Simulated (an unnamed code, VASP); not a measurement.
# One calculation of CoSi2, two programs

```xyz
3
Lattice="0.0000 2.5995 2.6799 2.6799 0.0000 2.6799 2.6799 2.5995 0.0000" Properties=species:S:1:pos:R:3 pbc="T T T"
Co    0.0000    0.0000    0.0000
Si    1.3400    1.2998    1.3400
Si    4.0199    3.8993    4.0199
```

Change from the starting cell: strain -0.0300 x Voigt [0, 1, 0, 0, 0, 0], atoms carried along.

Alike in both runs: task single point; functional PBE; k mesh 16 × 16 × 16; occupations gaussian, width 0.15 eV; no spin polarisation.

|  | VASP | unnamed code |
| --- | --- | --- |
| version | VASP 6.6.1 | unnamed code |
| potentials or method | VASP PAW PBE potentials, release 64 (Co, Si) | scalar-relativistic, plane waves, PAW |
| plane-wave cutoff (eV) | 520 | 420 |
| valence electrons in the cell | 17 | 25 |

The unnamed code gave:

| Property | Result |
| --- | --- |
| gap on the k mesh at the Fermi level (eV) | none |
| pressure (GPa) | 5.9 |
| traceless stress, the component that is largest in VASP (GPa) | 2.14 |

Question: Which values does VASP return?

Answer: gap on the k mesh at the Fermi level (eV): none; pressure (GPa): 5.8; traceless stress, the component that is largest in VASP (GPa): 2.13.

A gap of «none» marks a metal or a gap that the smearing closes. VASP's potentials hold 17 valence electrons a cell and the unnamed code's 25, so a difference there can come from the potentials and not from the codes.

How long it took:

- unnamed code: 9.6 s of wall time on 1 thread of an AMD EPYC 7R43 (Zen 3), started by `dft run input.yaml --threads 1 --pin off --max-ram 2560MiB --backend cpu --events-out ev --progress --plain --runs-dir out`.

Each run was timed once on a shared host, so it is rough. A run may also have computed things that aren't shown. The unnamed code was a development build. These times show the scale of the cost.
